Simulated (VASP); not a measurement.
# Si (Fd-3m) in VASP: further runs

Si is run at these levels: LDA; tasks: single point, relaxation of cell and atoms.

Program: VASP 6.6.1. These are calculated values, not measurements. Logs are shortened: lines on timing, memory, paths and dates and some standing lists are left out, and cuts for length are marked.

### Step 1. The cell of the first run

The structure is cubic, space group Fd-3m (No. 227). Conventional cell: a = 5.402 Å, b = 5.402 Å, c = 5.402 Å, α = 90.00°, β = 90.00°, γ = 90.00°. Within 3.1 Å of Si (site symmetry -43m) lie 4 Si at 2.34 Å.

### Step 2. Single point, LDA

INCAR reads:

```
SYSTEM = Si
PREC = Accurate
ENCUT = 500
EDIFF = 1E-6
ISMEAR = 0
SIGMA = 0.01
LREAL = .FALSE.
LASPH = .TRUE.
NELM = 120
ALGO = Normal
ISIF = 2
LWAVE = .FALSE.
LCHARG = .FALSE.
NBANDS = 11
GGA_COMPAT = .FALSE.
```

KPOINTS reads:

```
regular mesh
0
G
  10 10 10
  0 0 0
```

POSCAR reads:

```
Si
1.0
    0.0000000000      2.7009735159      2.7009735159
    2.7009735159      0.0000000000      2.7009735159
    2.7009735159      2.7009735159      0.0000000000
Si
2
Direct
    0.0000000000      0.0000000000      0.0000000000
    0.2500000000      0.2500000000      0.2500000000
```

Potentials or basis: VASP PAW LDA potentials, release 64 (Si).

Started as:

```
> cat potpaw_LDA.64/Si/POTCAR > POTCAR
> mpirun -np 1 vasp_std > vasp.out
```

OUTCAR:

```text
SYSTEM = Si
   PREC = Accurate
   ENCUT = 500
   EDIFF = 1E-6
   ISMEAR = 0
   LREAL = .FALSE.
   LASPH = .TRUE.
   NELM = 120
   ISIF = 2

 ion  position               nearest neighbor table
   1  0.000  0.000  0.000-   2 2.34   2 2.34   2 2.34   2 2.34
   2  0.250  0.250  0.250-   1 2.34   1 2.34   1 2.34   1 2.34

  LATTYP: Found a face centered cubic cell.
 ALAT       =     5.4019470318

  Lattice vectors:

 A1 = (   0.0000000000,   2.7009735159,   2.7009735159)
 A2 = (   2.7009735159,   0.0000000000,   2.7009735159)
 A3 = (   2.7009735159,   2.7009735159,   0.0000000000)

Analysis of symmetry for initial positions (statically):
=====================================================================
 Subroutine PRICEL returns:
 Original cell was already a primitive cell.

 Routine SETGRP: Setting up the symmetry group for a
 face centered cubic supercell.

 Subroutine GETGRP returns: Found 48 space group operations
 (whereof 24 operations were pure point group operations)
 out of a pool of 48 trial point group operations.

The static configuration has the point symmetry T_d .
 The point group associated with its full space group is O_h .

Analysis of symmetry for dynamics (positions and initial velocities):
=====================================================================
 Subroutine PRICEL returns:
 Original cell was already a primitive cell.

 Routine SETGRP: Setting up the symmetry group for a
 face centered cubic supercell.

 Subroutine GETGRP returns: Found 48 space group operations
 (whereof 24 operations were pure point group operations)
 out of a pool of 48 trial point group operations.

The dynamic configuration has the point symmetry T_d .
 The point group associated with its full space group is O_h .

 Subroutine INISYM returns: Found 48 space group operations
 (whereof 24 operations are pure point group operations),
 and found     1 'primitive' translations

----------------------------------------------------------------------------------------

                                     Primitive cell

  volume of cell :      39.4086

  direct lattice vectors                    reciprocal lattice vectors
     0.000000000  2.700973516  2.700973516    -0.185118439  0.185118439  0.185118439
     2.700973516  0.000000000  2.700973516     0.185118439 -0.185118439  0.185118439
     2.700973516  2.700973516  0.000000000     0.185118439  0.185118439 -0.185118439

  length of vectors
     3.819753378  3.819753378  3.819753378     0.320634541  0.320634541  0.320634541

  position of ions in fractional coordinates (direct lattice)
     0.000000000  0.000000000  0.000000000
     0.250000000  0.250000000  0.250000000

  ion indices of the primitive-cell ions
   primitive index   ion index
                 1           1
                 2           2

----------------------------------------------------------------------------------------

 KPOINTS: regular mesh

Automatic generation of k-mesh.
 Grid dimensions read from file:
 generate k-points for:   10   10   10

 Generating k-lattice:

  Cartesian coordinates                     Fractional coordinates (reciprocal lattice)
    -0.018511844  0.018511844  0.018511844     0.100000000  0.000000000  0.000000000
     0.018511844 -0.018511844  0.018511844     0.000000000  0.100000000  0.000000000
     0.018511844  0.018511844 -0.018511844     0.000000000  0.000000000  0.100000000

  Length of vectors
     0.032063454  0.032063454  0.032063454

  Shift w.r.t. Gamma in fractional coordinates (k-lattice)
     0.000000000  0.000000000  0.000000000

 Subroutine IBZKPT returns following result:
 ===========================================

 Found     47 irreducible k-points:

 Following reciprocal coordinates:
            Coordinates               Weight
  0.000000  0.000000  0.000000      1.000000
  0.100000  0.000000  0.000000      8.000000
  0.200000  0.000000  0.000000      8.000000
  0.300000  0.000000  0.000000      8.000000
  0.400000  0.000000  0.000000      8.000000
  0.500000  0.000000  0.000000      4.000000
[... 16 lines left out ...]
  0.300000  0.300000  0.000000      6.000000
  0.400000  0.300000  0.000000     24.000000
 [... further k-points ...]
   k-points           NKPTS =     47   k-points in BZ     NKDIM =     47   number of bands    NBANDS=     11
   number of dos      NEDOS =    301   number of ions     NIONS =      2
   total plane-waves  NPLWV =  21952
   dimension x,y,z NGX =    28 NGY =   28 NGZ =   28
   dimension x,y,z NGXF=    56 NGYF=   56 NGZF=   56
   ions per type =               2
   NGX,Y,Z   is equivalent  to a cutoff of  12.19, 12.19, 12.19 a.u.
   NGXF,Y,Z  is equivalent  to a cutoff of  24.37, 24.37, 24.37 a.u.
 SYSTEM =  Si
   PREC   = accura    normal or accurate (medium, high low for compatibility)
   ISTART =      0    job   : 0-new  1-cont  2-samecut
   ICHARG =      2    charge: 1-file 2-atom 10-const
   ISPIN  =      1    spin polarized calculation?
   LNONCOLLINEAR =      F non collinear calculations
   LSORBIT =      F    spin-orbit coupling
   LASPH  =      T    aspherical Exc in radial PAW
   ENCUT  =  500.0 eV  36.75 Ry    6.06 a.u.   6.96  6.96  6.96*2*pi/ulx,y,z
   NELM   =    120;   NELMIN=  2; NELMDL= -5     # of ELM steps
   EDIFF  = 0.1E-05   stopping-criterion for ELM
   LREAL  =      F    real-space projection
   EDIFFG = 0.1E-04   stopping-criterion for IOM
   NSW    =      0    number of steps for IOM
   IBRION =     -1    ionic relax: 0-MD 1-quasi-New 2-CG
   NFREE  =      0    steps in history (QN), initial steepest desc. (CG)
   ISIF   =      2    stress and relaxation
   ISYM   =      2    0-nonsym 1-usesym 2-fastsym
   POTIM  = 0.5000    time-step for ionic-motion
   TEBEG  =    0.0;   TEEND  =   0.0 temperature during run
   PSTRESS=    0.0 pullay stress
   NELECT =       8.0000    total number of electrons
   NUPDOWN=      -1.0000    fix difference up-down
   EMIN   =  10.00;   EMAX   =-10.00  energy-range for DOS
   EFERMI =   0.00;   METHOD = LEGACY
   ISMEAR =     0;   SIGMA  =   0.01  broadening in eV -4-tet -1-fermi 0-gaus
   EFERMI_NEDOS =   21; number of points for ismear=-14 and -15
   IALGO  =     38    algorithm
   IMIX   =      4    mixing-type and parameters
     AMIX     =   0.40;   BMIX     =  1.00
     AMIX_MAG =   1.60;   BMIX_MAG =  1.00
  volume/ion in A,a.u.               =      19.70       132.97
  Fermi-wavevector in a.u.,A,eV,Ry     =   0.962146  1.818193 12.595263  0.925726
  Thomas-Fermi vector in A             =   2.091580
   LORBIT       =      0    0 simple, 1 ext, 2 COOP (PROOUT), +10 PAW based schemes
   GGA     = CA    functional components
   LHFCALC =     F    Hartree Fock is set to
   AEXX    =    0.0000 exact exchange contribution
   IVDW    =     0    specifies the selected vdW correction
   LEPSILON=     F    determine dielectric tensor
   LRPA    =     F    only Hartree local field effects (RPA)
 non-spin polarized calculation
 Gauss-broadening in eV      SIGMA  =   0.01
  energy-cutoff  :      500.00
  volume of cell :       39.41
 maximum number of plane-waves:      1012
   NGX = 13   NGY = 13   NGZ = 13

 number of electron       8.0000001 magnetization

 Free energy of the ion-electron system (eV)
  ---------------------------------------------------
  ext. energy  EPLUGINS =         0.00000000
  ---------------------------------------------------
  free energy    TOTEN  =       -11.91904440 eV

  energy without entropy =      -11.91904440  energy(sigma->0) =      -11.91904440

 E-fermi :   6.0024     XC(G=0):  -9.6656

 val. band max:        5.9335294754   @ k =   0.0000   0.0000   0.0000
 cond. band min:       6.3860270493   @ k =   0.4000   0.4000   0.0000
 fundamental gap:      0.4524975739
 Fermi energy:         6.0024300347

 k-point     1 :       0.0000    0.0000    0.0000
  band No.  band energies     occupation
      1      -6.1331      2.00000
      2       5.9335      2.00000
      3       5.9335      2.00000
      4       5.9335      2.00000
      5       8.4643      0.00000
      6       8.4643      0.00000
      7       8.4643      0.00000
      8       9.3258      0.00000
      9      13.6694      0.00000
     10      13.6694      0.00000
     11      13.6789      0.00000

 k-point     2 :       0.1000    0.0000    0.0000
  band No.  band energies     occupation
      1      -6.0004      2.00000
      2       4.7747      2.00000
      3       5.7313      2.00000
      4       5.7313      2.00000
      5       8.4758      0.00000
      6       8.7612      0.00000
      7       8.7612      0.00000
      8      10.2387      0.00000
      9      13.2906      0.00000
     10      13.2906      0.00000
     11      14.2360      0.00000

 k-point     3 :       0.2000    0.0000    0.0000
  band No.  band energies     occupation
      1      -5.6082      2.00000
      2       2.8909      2.00000
      3       5.3458      2.00000
      4       5.3458      2.00000
      5       8.1128      0.00000
      6       9.2714      0.00000
      7       9.2714      0.00000
      8      11.9806      0.00000
      9      12.9574      0.00000
     10      12.9574      0.00000
     11      14.9142      0.00000
[... 267 lines left out ...]
 k-point    23 :       0.3000    0.3000    0.0000
  band No.  band energies     occupation
      1      -4.5622      2.00000
      2       1.5068      2.00000
      3       3.6682      2.00000
      4       3.6682      2.00000
      5       6.6828      0.00000
      6       8.2299      0.00000
      7      12.5834      0.00000
      8      12.5834      0.00000
      9      15.0834      0.00000
     10      15.4237      0.00000
     11      18.2752      0.00000

 k-point    24 :       0.4000    0.3000    0.0000
  band No.  band energies     occupation
      1      -3.9401      2.00000
      2       0.4912      2.00000
      3       3.0192      2.00000
      4       3.4615      2.00000
      5       6.8710      0.00000
      6       8.0653      0.00000
      7      12.8833      0.00000
      8      12.9985      0.00000
      9      16.4392      0.00000
     10      16.7244      0.00000
     11      18.0320      0.00000

 [... further k-points ...]

------------------------ aborting loop because EDIFF is reached ----------------------------------------

  FORCE on cell =-STRESS in cart. coord.  units (eV):
  Direction    XX          YY          ZZ          XY          YZ          ZX
  --------------------------------------------------------------------------------------
  -------------------------------------------------------------------------------------
  Total        0.0115788      0.0115788      0.0115788      0.0000000     -0.0000000      0.0000000
  in kB        0.4707405      0.4707405      0.4707405      0.0000000     -0.0000000      0.0000000
  external PRESSURE =       0.4707405 kB  Pullay stress =       0.0000000 kB

 VOLUME and BASIS-vectors are now :
 -----------------------------------------------------------------------------
  energy-cutoff  :      500.00
  volume of cell :       39.41
      direct lattice vectors                 reciprocal lattice vectors
     0.000000000  2.700973516  2.700973516    -0.185118439  0.185118439  0.185118439
     2.700973516  0.000000000  2.700973516     0.185118439 -0.185118439  0.185118439
     2.700973516  2.700973516  0.000000000     0.185118439  0.185118439 -0.185118439

 POSITION                                       TOTAL-FORCE (eV/Angst)
 -----------------------------------------------------------------------------------
      0.00000      0.00000      0.00000        -0.000000     -0.000000     -0.000000
      1.35049      1.35049      1.35049         0.000000      0.000000      0.000000
 -----------------------------------------------------------------------------------
    total drift:                                0.000000      0.000000     -0.000000

  FREE ENERGIE OF THE ION-ELECTRON SYSTEM (eV)
  ---------------------------------------------------
  free  energy   TOTEN  =       -11.9190444003 eV

  energy  without entropy=      -11.9190444003  energy(sigma->0) =      -11.91904440
```

It took 12 s on 1 thread of Intel Xeon 8481C, shared host; peak memory 0.14 GiB.

Results:

```yaml
Free_energy: -11.9190 eV
Pressure: 0.0 GPa
Band_gap_on_the_k_mesh: 0.45 eV (least direct gap 2.53 eV)
```

Levels at points of the mesh, in eV from the valence-band top:
```csv
k point,band 1,band 2,band 3,band 4,band 5,band 6,band 7,band 8
"(0.00, 0.00, 0.00)",-12.07,0.00,0.00,0.00,2.53,2.53,2.53,3.39
"(0.50, 0.00, 0.00)",-9.69,-7.07,-1.21,-1.21,1.49,3.29,3.29,7.54
"(0.50, 0.50, 0.00)",-7.87,-7.87,-2.89,-2.89,0.57,0.57,10.11,10.11
```

A k mesh can miss the band edges.

### Step 3. Relaxation of cell and atoms, LDA

This run uses another cell than the first one, of 20.02 Å³/atom.

INCAR reads:

```
SYSTEM = Si
ALGO = Normal ; EDIFF = 1E-7
EDIFFG = -0.002 ; ENCUT = 500
GGA = CA ; GGA_COMPAT = .FALSE.
IBRION = 2 ; ISIF = 3
ISMEAR = 0 ; LASPH = .TRUE.
LCHARG = .FALSE. ; LREAL = .FALSE.
LWAVE = .FALSE. ; NELM = 120
NELMIN = 4 ; NSW = 80
PREC = Accurate ; SIGMA = 0.01
```

KPOINTS reads:

```
k-points
0
G
  10 10 10
  0 0 0
```

POSCAR reads:

```
Si
1.0
    0.0000000000      2.7155000000      2.7155000000
    2.7155000000      0.0000000000      2.7155000000
    2.7155000000      2.7155000000      0.0000000000
Si
2
Direct
    0.0000000000      0.0000000000      0.0000000000
    0.2500000000      0.2500000000      0.2500000000
```

Potentials or basis: VASP PAW LDA potentials, release 64 (Si).

Started as:

```
> cat potpaw_LDA.64/Si/POTCAR > POTCAR
> mpirun -np 1 vasp_std > vasp.out
```

OUTCAR:

```text
SYSTEM = Si
   EDIFF = 1E-7
   EDIFFG = -0.002
   ENCUT = 500
   GGA = CA
   IBRION = 2
   ISIF = 3
   ISMEAR = 0
   LASPH = .TRUE.
   LREAL = .FALSE.
   NELM = 120
   NELMIN = 4
   NSW = 80
   PREC = Accurate

 ion  position               nearest neighbor table
   1  0.000  0.000  0.000-   2 2.35   2 2.35   2 2.35   2 2.35
   2  0.250  0.250  0.250-   1 2.35   1 2.35   1 2.35   1 2.35

  LATTYP: Found a face centered cubic cell.
 ALAT       =     5.4310000000

  Lattice vectors:

 A1 = (   0.0000000000,   2.7155000000,   2.7155000000)
 A2 = (   2.7155000000,   0.0000000000,   2.7155000000)
 A3 = (   2.7155000000,   2.7155000000,   0.0000000000)

Analysis of symmetry for initial positions (statically):
=====================================================================
 Subroutine PRICEL returns:
 Original cell was already a primitive cell.

 Routine SETGRP: Setting up the symmetry group for a
 face centered cubic supercell.

 Subroutine GETGRP returns: Found 48 space group operations
 (whereof 24 operations were pure point group operations)
 out of a pool of 48 trial point group operations.

The static configuration has the point symmetry T_d .
 The point group associated with its full space group is O_h .

Analysis of symmetry for dynamics (positions and initial velocities):
[... 231 lines left out ...]
--------------------------------------- Ionic step        3  -------------------------------------------

 number of electron       8.0000001 magnetization

 Free energy of the ion-electron system (eV)
  ---------------------------------------------------
  ext. energy  EPLUGINS =         0.00000000
  ---------------------------------------------------
  free energy    TOTEN  =       -11.91910922 eV

  energy without entropy =      -11.91910922  energy(sigma->0) =      -11.91910922

 E-fermi :   6.0114     XC(G=0):  -9.6638

 val. band max:        5.9285216630   @ k =   0.0000   0.0000   0.0000
 cond. band min:       6.3818208280   @ k =   0.4000   0.4000   0.0000
 fundamental gap:      0.4532991650
 Fermi energy:         6.0114237944

 k-point     1 :       0.0000    0.0000    0.0000
  band No.  band energies     occupation
      1      -6.1348      2.00000
      2       5.9285      2.00000
      3       5.9285      2.00000
      4       5.9285      2.00000
      5       8.4591      0.00000
      6       8.4591      0.00000
      7       8.4591      0.00000
      8       9.3152      0.00000
[... 243 lines left out ...]
 k-point    24 :       0.4000    0.3000    0.0000
  band No.  band energies     occupation
      1      -3.9427      2.00000
      2       0.4868      2.00000
      3       3.0156      2.00000
      4       3.4576      2.00000
      5       6.8665      0.00000
      6       8.0607      0.00000
      7      12.8759      0.00000
      8      12.9917      0.00000

 [... further k-points ...]

------------------------ aborting loop because EDIFF is reached ----------------------------------------

  FORCE on cell =-STRESS in cart. coord.  units (eV):
  Direction    XX          YY          ZZ          XY          YZ          ZX
  --------------------------------------------------------------------------------------
  -------------------------------------------------------------------------------------
  Total       -0.0002589     -0.0002589     -0.0002589      0.0000000     -0.0000000      0.0000000
  in kB       -0.0105207     -0.0105207     -0.0105207      0.0000000     -0.0000000      0.0000000
  external PRESSURE =      -0.0105207 kB  Pullay stress =       0.0000000 kB
[... 17 lines left out ...]
  FREE ENERGIE OF THE ION-ELECTRON SYSTEM (eV)
  ---------------------------------------------------
  free  energy   TOTEN  =       -11.9191092250 eV

  energy  without entropy=      -11.9191092250  energy(sigma->0) =      -11.91910922

 reached required accuracy - stopping structural energy minimisation
```

CONTCAR:

```text
Si
   1.00000000000000
     0.0000000000000000    2.7014120878029297    2.7014120878029297
     2.7014120878029297    0.0000000000000000    2.7014120878029297
     2.7014120878029297    2.7014120878029297    0.0000000000000000
  Si
     2
Direct
     0.0000000000000000    0.0000000000000000    0.0000000000000000
     0.2500000000000000    0.2500000000000000    0.2500000000000000

  0.00000000E+00  0.00000000E+00  0.00000000E+00
  0.00000000E+00  0.00000000E+00  0.00000000E+00
```

It took 24 s on 1 thread of Intel Xeon 8481C, shared host; peak memory 0.14 GiB.

What came out:

```yaml
Free_energy: -11.9191 eV
Relaxed_volume: 19.71 Å³/atom
Relaxed_cell: a = 3.820 Å, b = 3.820 Å, c = 3.820 Å, α = 60.00°, β = 60.00°, γ = 60.00°
Space_group_after_relaxing_to_0.1_Å: Fd-3m (No. 227)
Energy_gained_by_relaxing: 1.4 meV/atom
Ionic_steps: 3
Pressure_after_relaxing: 0.0 GPa
Band_gap_on_the_k_mesh: 0.45 eV (least direct gap 2.53 eV)
```

Step by step:
```
step  energy change (eV)  largest force (eV/Å)  pressure (GPa)  volume (Å³)
   1              0.0000                0.0000           -1.46        40.05
   2             -0.0014                0.0000            1.08        39.00
   3             -0.0029                0.0000            0.00        39.43
```

Final structure:
```yaml
crystal:
  lattice:
    - [0.00000, 2.70141, 2.70141]
    - [2.70141, 0.00000, 2.70141]
    - [2.70141, 2.70141, 0.00000]
  atoms:
    - { symbol: Si, position: [0.00000, 0.00000, 0.00000] }
    - { symbol: Si, position: [0.25000, 0.25000, 0.25000] }
```
